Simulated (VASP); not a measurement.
# Hf (Fm-3m) in VASP: a series of runs

The runs below take Hf through single point, relaxation of cell and atoms, with PBE.

All numbers are computed with VASP 6.6.1; they aren't measurements. Logs are shortened: lines on timing, memory, paths and dates and some standing lists are left out, and cuts for length are marked.

## (1) The cell of the first run

Symmetry: Fm-3m, No. 225, cubic system. The conventional cell has a = 4.486 Å, b = 4.486 Å, c = 4.486 Å, α = 90.00°, β = 90.00°, γ = 90.00°. Within 4.2 Å of Hf (site symmetry m-3m) lie 12 Hf at 3.17 Å.

This isn't the form of Hf at room conditions, which is hcp.

## (2) Single point, PBE

Contents of INCAR:

```
SYSTEM = Hf
PREC     = Accurate       ! precision mode
ENCUT    = 520            ! plane-wave cutoff, eV
EDIFF    = 1E-6           ! SCF threshold, eV
ISMEAR   = 0              ! smearing method
SIGMA    = 0.1            ! smearing width, eV
LREAL    = .False.        ! projectors in reciprocal space
LASPH    = .True.         ! aspherical terms in the spheres
NELM     = 60             ! most SCF steps
ALGO     = Fast           ! electronic algorithm
ISIF     = 2              ! what is computed and relaxed
LWAVE    = .False.        ! write WAVECAR
LCHARG   = .True.         ! write CHGCAR
GGA      = PE             ! functional
LELF     = .True.         ! ELF
LVHAR    = .True.       
NBANDS   = 11             ! bands
```

Contents of KPOINTS:

```
Automatic mesh
0
Gamma
  14 14 14
  0 0 0
```

Contents of POSCAR:

```
Hf
1.0
    0.0000000000      2.2430318278      2.2430318278
    2.2430318278      0.0000000000      2.2430318278
    2.2430318278      2.2430318278      0.0000000000
Hf
1
Direct
    0.0000000000      0.0000000000      0.0000000000
```

Potentials or basis: VASP PAW PBE potentials, release 64 (Hf_pv).

On the command line:

```bash
> cat potpaw_PBE.64/Hf_pv/POTCAR > POTCAR
> mpirun -np 1 vasp_std > vasp.out
```

OUTCAR:

```text
SYSTEM = Hf
   PREC = Accurate
   ENCUT = 520
   EDIFF = 1E-6
   ISMEAR = 0
   LREAL = .False.
   LASPH = .True.
   NELM = 60
   ISIF = 2
   GGA = PE

 ion  position               nearest neighbor table
   1  0.000  0.000  0.000-

  LATTYP: Found a face centered cubic cell.
 ALAT       =     4.4860636556

  Lattice vectors:

 A1 = (   0.0000000000,   2.2430318278,   2.2430318278)
 A2 = (   2.2430318278,   0.0000000000,   2.2430318278)
 A3 = (   2.2430318278,   2.2430318278,   0.0000000000)

Analysis of symmetry for initial positions (statically):
=====================================================================
 Subroutine PRICEL returns:
 Original cell was already a primitive cell.

 Routine SETGRP: Setting up the symmetry group for a
 face centered cubic supercell.

 Subroutine GETGRP returns: Found 48 space group operations
 (whereof 48 operations were pure point group operations)
 out of a pool of 48 trial point group operations.

The static configuration has the point symmetry O_h .

Analysis of symmetry for dynamics (positions and initial velocities):
=====================================================================
 Subroutine PRICEL returns:
 Original cell was already a primitive cell.

 Routine SETGRP: Setting up the symmetry group for a
 face centered cubic supercell.

 Subroutine GETGRP returns: Found 48 space group operations
 (whereof 48 operations were pure point group operations)
 out of a pool of 48 trial point group operations.

The dynamic configuration has the point symmetry O_h .

 Subroutine INISYM returns: Found 48 space group operations
 (whereof 48 operations are pure point group operations),
 and found     1 'primitive' translations

----------------------------------------------------------------------------------------

                                     Primitive cell

  volume of cell :      22.5702

  direct lattice vectors                    reciprocal lattice vectors
     0.000000000  2.243031828  2.243031828    -0.222912575  0.222912575  0.222912575
     2.243031828  0.000000000  2.243031828     0.222912575 -0.222912575  0.222912575
     2.243031828  2.243031828  0.000000000     0.222912575  0.222912575 -0.222912575

  length of vectors
     3.172126032  3.172126032  3.172126032     0.386095905  0.386095905  0.386095905

  position of ions in fractional coordinates (direct lattice)
     0.000000000  0.000000000  0.000000000

  ion indices of the primitive-cell ions
   primitive index   ion index
                 1           1

----------------------------------------------------------------------------------------

 KPOINTS: Automatic mesh

Automatic generation of k-mesh.
 Grid dimensions read from file:
 generate k-points for:   14   14   14

 Generating k-lattice:

  Cartesian coordinates                     Fractional coordinates (reciprocal lattice)
    -0.015922327  0.015922327  0.015922327     0.071428571  0.000000000  0.000000000
     0.015922327 -0.015922327  0.015922327     0.000000000  0.071428571  0.000000000
     0.015922327  0.015922327 -0.015922327     0.000000000  0.000000000  0.071428571

  Length of vectors
     0.027578279  0.027578279  0.027578279

  Shift w.r.t. Gamma in fractional coordinates (k-lattice)
     0.000000000  0.000000000  0.000000000

 Subroutine IBZKPT returns following result:
 ===========================================

 Found    104 irreducible k-points:

 Following reciprocal coordinates:
            Coordinates               Weight
  0.000000  0.000000  0.000000      1.000000
  0.071429  0.000000  0.000000      8.000000
  0.142857  0.000000  0.000000      8.000000
  0.214286  0.000000  0.000000      8.000000
  0.285714  0.000000  0.000000      8.000000
  0.357143  0.000000  0.000000      8.000000
[... 16 lines left out ...]
  0.214286  0.142857  0.000000     24.000000
  0.285714  0.142857  0.000000     24.000000
 [... further k-points ...]
   k-points           NKPTS =    104   k-points in BZ     NKDIM =    104   number of bands    NBANDS=     11
   number of dos      NEDOS =    301   number of ions     NIONS =      1
   total plane-waves  NPLWV =  13824
   dimension x,y,z NGX =    24 NGY =   24 NGZ =   24
   dimension x,y,z NGXF=    48 NGYF=   48 NGZF=   48
   ions per type =               1
   NGX,Y,Z   is equivalent  to a cutoff of  12.58, 12.58, 12.58 a.u.
   NGXF,Y,Z  is equivalent  to a cutoff of  25.16, 25.16, 25.16 a.u.
 SYSTEM =  Hf
   PREC   = accura    normal or accurate (medium, high low for compatibility)
   ISTART =      0    job   : 0-new  1-cont  2-samecut
   ICHARG =      2    charge: 1-file 2-atom 10-const
   ISPIN  =      1    spin polarized calculation?
   LNONCOLLINEAR =      F non collinear calculations
   LSORBIT =      F    spin-orbit coupling
   LASPH  =      T    aspherical Exc in radial PAW
   ENCUT  =  520.0 eV  38.22 Ry    6.18 a.u.   5.90  5.90  5.90*2*pi/ulx,y,z
   NELM   =     60;   NELMIN=  2; NELMDL= -5     # of ELM steps
   EDIFF  = 0.1E-05   stopping-criterion for ELM
   LREAL  =      F    real-space projection
   EDIFFG = 0.1E-04   stopping-criterion for IOM
   NSW    =      0    number of steps for IOM
   IBRION =     -1    ionic relax: 0-MD 1-quasi-New 2-CG
   NFREE  =      0    steps in history (QN), initial steepest desc. (CG)
   ISIF   =      2    stress and relaxation
   ISYM   =      2    0-nonsym 1-usesym 2-fastsym
   POTIM  = 0.5000    time-step for ionic-motion
   TEBEG  =    0.0;   TEEND  =   0.0 temperature during run
   PSTRESS=    0.0 pullay stress
   NELECT =      10.0000    total number of electrons
   NUPDOWN=      -1.0000    fix difference up-down
   EMIN   =  10.00;   EMAX   =-10.00  energy-range for DOS
   EFERMI =   0.00;   METHOD = LEGACY
   ISMEAR =     0;   SIGMA  =   0.10  broadening in eV -4-tet -1-fermi 0-gaus
   EFERMI_NEDOS =   21; number of points for ismear=-14 and -15
   IALGO  =     68    algorithm
   IMIX   =      4    mixing-type and parameters
     AMIX     =   0.40;   BMIX     =  1.00
     AMIX_MAG =   1.60;   BMIX_MAG =  1.00
  volume/ion in A,a.u.               =      22.57       152.31
  Fermi-wavevector in a.u.,A,eV,Ry     =   1.248043  2.358458 21.192574  1.557610
  Thomas-Fermi vector in A             =   2.382147
   LORBIT       =      0    0 simple, 1 ext, 2 COOP (PROOUT), +10 PAW based schemes
   GGA     = PE    functional components
   LHFCALC =     F    Hartree Fock is set to
   AEXX    =    0.0000 exact exchange contribution
   IVDW    =     0    specifies the selected vdW correction
   LEPSILON=     F    determine dielectric tensor
   LRPA    =     F    only Hartree local field effects (RPA)
 non-spin polarized calculation
 RMM-DIIS sequential band-by-band and
 Gauss-broadening in eV      SIGMA  =   0.10
  energy-cutoff  :      520.00
  volume of cell :       22.57
 maximum number of plane-waves:       620
   NGX = 11   NGY = 11   NGZ = 11

 number of electron      10.0000000 magnetization

 number of electron       9.9999999 magnetization

 Free energy of the ion-electron system (eV)
  ---------------------------------------------------
  ext. energy  EPLUGINS =         0.00000000
  ---------------------------------------------------
  free energy    TOTEN  =        -9.85580888 eV

  energy without entropy =       -9.84705692  energy(sigma->0) =       -9.85143290

 E-fermi :   4.6658     XC(G=0): -11.2463

 val. band max:        4.6526459109   @ k =  -0.3571   0.3571   0.1429
 cond. band min:       4.6686967547   @ k =  -0.4286   0.2857   0.1429
 fundamental gap:      0.0160508438
 Fermi energy:         4.6657552977

 k-point     1 :       0.0000    0.0000    0.0000
  band No.  band energies     occupation
      1     -25.3710      2.00000
      2     -25.3710      2.00000
      3     -25.3710      2.00000
      4      -2.5008      2.00000
      5       6.0773      0.00000
      6       6.0773      0.00000
      7       6.0773      0.00000
      8       8.8357      0.00000
      9       8.8357      0.00000
     10      15.9629      0.00000
     11      17.7107      0.00000

 k-point     2 :       0.0714    0.0000    0.0000
  band No.  band energies     occupation
      1     -25.4125      2.00000
      2     -25.3763      2.00000
      3     -25.3763      2.00000
      4      -2.3244      2.00000
      5       5.8970      0.00000
      6       6.1617      0.00000
      7       6.1617      0.00000
      8       8.7438      0.00000
      9       8.7438      0.00000
     10      16.3566      0.00000
     11      19.3583      0.00000

 k-point     3 :       0.1429    0.0000    0.0000
  band No.  band energies     occupation
      1     -25.5272      2.00000
      2     -25.3910      2.00000
      3     -25.3910      2.00000
      4      -1.8194      2.00000
      5       5.4632      0.00000
      6       6.3560      0.00000
      7       6.3560      0.00000
      8       8.5787      0.00000
      9       8.5787      0.00000
     10      17.1924      0.00000
     11      18.2312      0.00000

 k-point     4 :       0.2143    0.0000    0.0000
  band No.  band energies     occupation
      1     -25.6891      2.00000
      2     -25.4123      2.00000
      3     -25.4123      2.00000
      4      -1.0632      2.00000
      5       4.9915      0.00000
      6       6.4655      0.00000
      7       6.4655      0.00000
      8       8.6358      0.00000
      9       8.6358      0.00000
     10      16.4985      0.00000
     11      18.9889      0.00000

 k-point     5 :       0.2857    0.0000    0.0000
  band No.  band energies     occupation
      1     -25.8639      2.00000
      2     -25.4357      2.00000
      3     -25.4357      2.00000
      4      -0.2040      2.00000
      5       4.6869      0.76544
      6       6.3402      0.00000
      7       6.3402      0.00000
      8       9.1268      0.00000
      9       9.1268      0.00000
     10      15.5088      0.00000
     11      17.7522      0.00000
[... 211 lines left out ...]
 k-point    21 :      -0.0714    0.0714    0.0000
  band No.  band energies     occupation
      1     -25.4695      2.00000
      2     -25.4001      2.00000
      3     -25.3782      2.00000
      4      -2.0377      2.00000
      5       5.6227      0.00000
      6       6.2930      0.00000
      7       6.2972      0.00000
      8       8.4090      0.00000
      9       8.8334      0.00000
     10      16.9608      0.00000
     11      18.7383      0.00000

 k-point    22 :       0.1429    0.1429    0.0000
  band No.  band energies     occupation
      1     -25.5231      2.00000
      2     -25.4253      2.00000
      3     -25.4253      2.00000
      4      -1.5913      2.00000
      5       5.1316      0.00000
      6       6.6264      0.00000
      7       6.6264      0.00000
      8       7.6131      0.00000
      9       9.1686      0.00000
     10      17.9135      0.00000
     11      19.1135      0.00000

 k-point    23 :       0.2143    0.1429    0.0000
  band No.  band energies     occupation
      1     -25.6282      2.00000
      2     -25.4521      2.00000
      3     -25.4458      2.00000
      4      -1.0219      2.00000
      5       4.7293      0.36905
      6       6.6473      0.00000
      7       6.8879      0.00000
      8       7.4412      0.00000
      9       9.3396      0.00000
     10      18.3976      0.00000
     11      19.0633      0.00000

 k-point    24 :       0.2857    0.1429    0.0000
  band No.  band energies     occupation
      1     -25.7713      2.00000
      2     -25.4786      2.00000
      3     -25.4706      2.00000
      4      -0.2424      2.00000
      5       4.3800      1.99995
      6       6.1262      0.00000
      7       6.9838      0.00000
      8       8.0752      0.00000
      9       9.6979      0.00000
     10      17.2987      0.00000
     11      17.7249      0.00000

 [... further k-points ...]

------------------------ aborting loop because EDIFF is reached ----------------------------------------

  FORCE on cell =-STRESS in cart. coord.  units (eV):
  Direction    XX          YY          ZZ          XY          YZ          ZX
  --------------------------------------------------------------------------------------
  -------------------------------------------------------------------------------------
  Total       -0.0634410     -0.0634410     -0.0634410      0.0000000      0.0000000     -0.0000000
  in kB       -4.5034396     -4.5034396     -4.5034396      0.0000000      0.0000000     -0.0000000
  external PRESSURE =      -4.5034396 kB  Pullay stress =       0.0000000 kB

 VOLUME and BASIS-vectors are now :
 -----------------------------------------------------------------------------
  energy-cutoff  :      520.00
  volume of cell :       22.57
      direct lattice vectors                 reciprocal lattice vectors
     0.000000000  2.243031828  2.243031828    -0.222912575  0.222912575  0.222912575
     2.243031828  0.000000000  2.243031828     0.222912575 -0.222912575  0.222912575
     2.243031828  2.243031828  0.000000000     0.222912575  0.222912575 -0.222912575

 POSITION                                       TOTAL-FORCE (eV/Angst)
 -----------------------------------------------------------------------------------
      0.00000      0.00000      0.00000         0.000000      0.000000      0.000000
 -----------------------------------------------------------------------------------
    total drift:                                0.000000     -0.000000     -0.000000

  FREE ENERGIE OF THE ION-ELECTRON SYSTEM (eV)
  ---------------------------------------------------
  free  energy   TOTEN  =        -9.8558088806 eV

  energy  without entropy=       -9.8470569219  energy(sigma->0) =       -9.85143290
```

It took 14 s on 1 thread of AMD EPYC 9R45 (Zen 5), shared host; peak memory 0.12 GiB.

What came out:

```
Free energy            : -9.8558 eV
Pressure               : -0.5 GPa
Band gap on the k mesh : zero (bands 5 and 6 overlap by 2.04 eV)
```

Caveat: spin-orbit coupling is left out, which moves the levels of the heavy elements.

## (3) Relaxation of cell and atoms, PBE

This run uses another cell than the first one, of 21.88 Å³/atom.

Contents of INCAR:

```
SYSTEM = Hf
  ALGO = Normal
  EDIFF = 1E-6
  EDIFFG = -0.02
  ENCUT = 600
  GGA = PE
  IBRION = 2
  ISIF = 3
  ISMEAR = 0
  LASPH = .TRUE.
  LCHARG = .FALSE.
  LREAL = .FALSE.
  LWAVE = .FALSE.
  NELM = 60
  NSW = 90
  PREC = Accurate
  SIGMA = 0.1
```

Contents of KPOINTS:

```
k-points
0
G
  14 14 14
  0 0 0
```

Contents of POSCAR:

```
Hf
1.0
    0.0000000000      2.2200000000      2.2200000000
    2.2200000000      0.0000000000      2.2200000000
    2.2200000000      2.2200000000      0.0000000000
Hf
1
Direct
    0.0000000000      0.0000000000      0.0000000000
```

Potentials or basis: VASP PAW PBE potentials, release 64 (Hf_pv).

On the command line:

```bash
> cat potpaw_PBE.64/Hf_pv/POTCAR > POTCAR
> mpirun -np 1 vasp_std > vasp.out
```

It took 29 s on 1 thread of AMD EPYC 9R45 (Zen 5), shared host; peak memory 0.15 GiB.

The run converged. Its results:

| Property | Result |
| --- | --- |
| Free energy | -9.8561 eV |
| Relaxed volume | 22.47 Å³/atom |
| Relaxed cell | a = 3.168 Å, b = 3.168 Å, c = 3.168 Å, α = 60.00°, β = 60.00°, γ = 60.00° |
| Space group after relaxing (to 0.1 Å) | Fm-3m (No. 225) |
| Energy gained by relaxing | 5.1 meV/atom |
| Ionic steps | 3 |
| Pressure after relaxing | 0.0 GPa |
| Band gap on the k mesh | zero (bands 5 and 6 overlap by 2.05 eV) |

The path:
| step | energy change (eV) | largest force (eV/Å) | pressure (GPa) | volume (Å³) |
| --- | --- | --- | --- | --- |
| 1 | 0.0000 | 0.0000 | 2.82 | 21.88 |
| 2 | 0.0008 | 0.0000 | -2.81 | 23.13 |
| 3 | -0.0051 | 0.0000 | -0.01 | 22.47 |

Final structure:
```cif
data_structure
_symmetry_space_group_name_H-M 'P 1'
_symmetry_Int_Tables_number 1
_cell_length_a 3.1676
_cell_length_b 3.1676
_cell_length_c 3.1676
_cell_angle_alpha 60.000
_cell_angle_beta 60.000
_cell_angle_gamma 60.000
_cell_volume 22.47
loop_
_atom_site_label
_atom_site_type_symbol
_atom_site_fract_x
_atom_site_fract_y
_atom_site_fract_z
_atom_site_occupancy
Hf1 Hf 0.00000 0.00000 0.00000 1
```

Levels at points of the mesh, in eV from the Fermi level:
| k point | band 2 | band 3 | band 4 | band 5 | band 6 | band 7 | band 8 | band 9 |
| --- | --- | --- | --- | --- | --- | --- | --- | --- |
| (0.00, 0.00, 0.00) | -30.02 | -30.02 | -7.18 | 1.41 | 1.41 | 1.41 | 4.19 | 4.19 |
| (0.50, 0.00, 0.00) | -30.13 | -30.13 | -3.61 | 0.58 | 1.20 | 1.20 | 6.29 | 6.29 |
| (0.50, 0.50, 0.00) | -30.31 | -30.31 | -3.22 | -2.10 | 2.51 | 6.30 | 6.91 | 6.91 |

Caveat: spin-orbit coupling is left out, which moves the levels of the heavy elements. PBE usually gives volumes a little too large and moduli too small.
